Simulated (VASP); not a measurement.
Wanted: the native input for a VASP 6.6.1 run.

```yaml
Task: single point
Functional: PBEsol
Potentials_or_basis: VASP PAW PBE potentials, release 64 (Zr_sv, N)
Cutoff: 520 eV
k_mesh: 1 × 1 × 2
Occupations: gaussian, width 0.1 eV
Spin: no spin polarisation
Dipole_correction: no
Further_INCAR_settings: ALGO = Normal; EDIFF = 1e-07; NBANDS = 38
```

The structure of Zr2N lies in POSCAR:

```
Zr2N
1.0
    5.5958091875      0.0000000000      0.0000000000
    0.0000000000      5.5958091875      0.0000000000
    0.0000000000      0.0000000000      3.1623159132
Zr N
4 2
Direct
    0.3160795835      0.3160795835      0.0000000000
    0.6839204165      0.6839204165      0.0000000000
    0.8160795835      0.1839204165      0.5000000000
    0.1839204165      0.8160795835      0.5000000000
    0.0000000000      0.0000000000      0.0000000000
    0.5000000000      0.5000000000      0.5000000000
```

One way to write it, as run:

INCAR

```
ALGO = Normal
EDIFF = 1E-7
ENCUT = 520
GGA = PS
ISIF = 2
ISMEAR = 0
LASPH = True
LCHARG = True
LELF = True
LREAL = False
LVHAR = True
LWAVE = False
NBANDS = 38
NELM = 80
PREC = Accurate
SIGMA = 0.1
```

KPOINTS

```
k-points
0
Gamma
  1 1 2
```

Potentials or basis: VASP PAW PBE potentials, release 64 (Zr_sv, N).

Command:

```sh
$ cat potpaw_PBE.64/Zr_sv/POTCAR potpaw_PBE.64/N/POTCAR > POTCAR
$ mpirun -np 1 vasp_std > vasp.out
```

It gave:

```json
{
 "Pressure": "0.2 GPa",
 "Largest force": "0.040 eV/Å",
 "Band gap on the k mesh": "zero (bands 29 and 30 overlap by 2.07 eV)"
}
```

Caveat: the k points lie up to 1.12 Å⁻¹ apart, too coarse for converged energies and pressures of a metal; the PAW data sets were made with another functional, which shifts forces and pressure a little.

Run time: 12 s on 1 thread of AMD EPYC 9R45 96-Core Processor (Zen 5) (shared host), peak memory 0.16 GiB.
